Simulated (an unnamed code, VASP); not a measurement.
# BaO in VASP and in the unnamed code

```xyz
2
Lattice="0.0000 2.7644 2.7644 2.7644 0.0000 2.7644 2.7644 2.7644 0.0000" Properties=species:S:1:pos:R:3 pbc="T T T"
Ba    0.0000    0.0000    0.0000
O     2.7644    2.7644    2.7644
```

Alike in both runs: functional PBE; dispersion D3(BJ); k mesh 8 × 8 × 8; occupations gaussian, width 0.02 eV; no spin polarisation.

The unnamed code relaxed the structure, and its values are those at the end. VASP's run is a single point on that final structure, the one shown.

|  | VASP | unnamed code |
| --- | --- | --- |
| version | VASP 6.6.1 | unnamed code |
| potentials or method | VASP PAW PBE potentials, release 64 (Ba_sv, O_h) | scalar-relativistic, plane waves, PAW |
| plane-wave cutoff (eV) | 1340 | 420 |
| valence electrons in the cell | 16 | 16 |

```csv
,VASP,unnamed code,unnamed code less VASP
gap on the k mesh at the Fermi level (eV),1.96,2.02,+0.067
least direct gap on the mesh (eV),1.96,2.02,+0.067
pressure (GPa),1.7,0.0,-1.65
```

Spin-orbit coupling is off throughout.

Run times:

- unnamed code: 1.6 s of wall time on 4 threads of an Intel Xeon Platinum 8488C (Sapphire Rapids), started by `dft run input.yaml --threads 4 --pin off --max-ram 11264MiB --backend cpu --events-out ev --progress --plain --runs-dir out`.

Each run was timed once on a host shared with other jobs, which can slow it. The unnamed code's time covers its whole relaxation, of 4 steps. The unnamed code was a development build.
